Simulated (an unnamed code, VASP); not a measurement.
## TiHSe2: VASP beside the unnamed code

INCAR

```
SYSTEM = TiHSe2
PREC = Accurate ; ENCUT = 400
EDIFF = 1E-6 ; ISMEAR = 0
SIGMA = 0.1 ; LREAL = .False.
LASPH = .True. ; NELM = 200
ALGO = Normal ; ISIF = 2
LWAVE = .False. ; LCHARG = .False.
ISPIN = 2 ; MAGMOM = 0 0 0 1
LORBIT = 11 ; LMAXMIX = 4
LDIPOL = .True. ; IDIPOL = 3
DIPOL = 0.5 0.5 0.298 ; GGA = PE
IVDW = 12 ; NBANDS = 24
GGA_COMPAT = .False. ; NELMDL = -8
```

KPOINTS

```
regular mesh
0
Gamma
  9 9 1
  0 0 0
```

The input POSCAR:

```
TiHSe2
1.0
    3.4841060086      0.0000000000      0.0000000000
   -1.7420530043      3.0173243129      0.0000000000
    0.0000000000      0.0000000000     20.1284963018
Ti Se H
1 2 1
Direct
    0.0000000000      0.0000000000      0.2764363551
    0.3333333333      0.6666666667      0.3541494702
    0.6666666667      0.3333333333      0.1987232399
    1.0000000000      0.0000000000      0.3635888241
```

Input for the unnamed code:

```yaml
crystal:
  lattice:
    - [3.4841060086, 0.0, 0.0]
    - [-1.7420530043, 3.0173243129, 0.0]
    - [0.0, 0.0, 20.1284963018]
  atoms:
    - { symbol: Ti, position: [0.0, 0.0, 0.2764363551] }
    - { symbol: Se, position: [0.3333333333, 0.6666666667, 0.3541494702] }
    - { symbol: Se, position: [0.6666666667, 0.3333333333, 0.1987232399] }
    - { symbol: H, position: [1.0, 0.0, 0.3635888241], spin: 1.0 }
basis:
  ecutwfc: 420
kpoints:
  mp_grid: { grid: [9, 9, 1] }
hamiltonian:
  xc: pbe
  dispersion: d3bj
scf:
  occupations: { method: gaussian, width: 0.1 }
output:
  forces: true
  eigenvalues: true
  populations: true
magnetization:
  spin_polarized: true
efield:
  axis: 3
  dipole_correction: true
  ramp_width: 0.04
```

Alike in both runs: task single point; functional PBE; dispersion D3(BJ); k mesh 9 × 9 × 1; occupations gaussian, width 0.1 eV; collinear spin.

|  | VASP | unnamed code |
| --- | --- | --- |
| version | VASP 6.6.1 | unnamed code |
| potentials or method | VASP PAW PBE potentials, release 64 (Ti_sv, Se, H), cutoff 400 eV | scalar-relativistic, plane waves, PAW |
| valence electrons in the cell | 25 | 45 |

```csv
,VASP,unnamed code,unnamed code less VASP
gap on the k mesh at the Fermi level (eV),none,none,-
rms of the force components (eV/Å),0.441,0.434,-0.0071
net moment per atom (μB),0.00,0.00,0.000
```

Atom by atom the forces differ by 0.010 eV/Å (rms over components). A gap of «none» marks a metal or a gap that the smearing closes. VASP's potentials hold 25 valence electrons a cell and the unnamed code's 45, so a difference there can come from the potentials and not from the codes. The unnamed code's warnings: seeded moment not kept.

Run times:

|  | VASP | unnamed code |
| --- | --- | --- |
| wall time | not given | 22 s |
| run on | 1 core | 1 thread |
| processor | Intel Xeon 8259CL | Arm Neoverse V2 |
| launch command | `mpirun -np 1 vasp_std > vasp.out` | `dft run input.yaml --threads 1 --pin off --max-ram 3072MiB --backend cpu --events-out ev --progress --plain --runs-dir out` |

Each time is that of a single run on a host shared with other jobs, which can slow it. A run may also have computed things that aren't shown. The unnamed code was a development build. These times show the scale of the cost.
